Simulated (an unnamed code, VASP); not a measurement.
## One calculation of Be, two programs

Contents of INCAR:

```
SYSTEM = Be
PREC = Accurate ; ENCUT = 520
EDIFF = 1E-8 ; ISMEAR = -1
SIGMA = 0.05 ; LREAL = .False.
LASPH = .True. ; NELM = 60
ALGO = Normal ; ISIF = 2
LWAVE = .False. ; LCHARG = .False.
GGA = PS ; LEFG = .True.
NBANDS = 9
```

File KPOINTS:

```
Automatic mesh
0
Gamma
  21 21 11
  0 0 0
```

Contents of POSCAR:

```
Be
1.0
    2.2647826536      0.0113239133      0.0113239133
   -1.1225845302      1.9556973554      0.0041448399
    0.0178705123      0.0178705123      3.5741024600
Be
2
Direct
    0.3333333333      0.6666666667      0.7500000000
    0.6666666667      0.3333333333      0.2500000000
```

Input for the unnamed code:

```yaml
crystal:
  lattice:
    - [2.2647826536, 0.0113239133, 0.0113239133]
    - [-1.1225845302, 1.9556973554, 0.0041448399]
    - [0.0178705123, 0.0178705123, 3.57410246]
  atoms:
    - { symbol: Be, position: [0.3333333333, 0.6666666667, 0.75] }
    - { symbol: Be, position: [0.6666666667, 0.3333333333, 0.25] }
kpoints:
  mp_grid: { grid: [21, 21, 11] }
scf:
  occupations: { method: fermi_dirac, width: 0.05 }
hamiltonian:
  xc: pbesol
  pseudopotentials: { kind: all_electron, datasets: crystal }
output:
  forces: true
  stress: true
  eigenvalues: true
  efg: { contact_densities: true }
```

Change from the starting cell: equal xy, yz and zx shear strains of +1 %, crystal datasets.

Alike in both runs: task electric field gradients; functional PBEsol; k mesh 21 × 21 × 11; occupations fermi-dirac, width 0.05 eV; no spin polarisation.

```csv
,VASP,unnamed code
version,VASP 6.6.1,unnamed code
potentials or method,"VASP PAW PBE potentials, release 64 (Be), cutoff 520 eV","all-electron PAW with datasets made for the crystal, scalar-relativistic"
```

VASP gave:

* pressure (GPa): -1.2
* traceless stress, the component that is largest in VASP (GPa): -1.58
* rms of the force components (eV/Å): 0.016
* size of Vzz on the site where it differs most (V/Å²): 0.6

Question: Estimate the unnamed code's values.

Answer: Pressure (GPa): -1.7; traceless stress, the component that is largest in VASP (GPa): -1.58; rms of the force components (eV/Å): 0.016; size of Vzz on the site where it differs most (V/Å²): 0.4.

VASP's potentials were made for PBE, not for PBEsol. Atom by atom the forces differ by 0.000 eV/Å (rms over components). The unnamed code ran all-electron here, and VASP with PAW potentials.
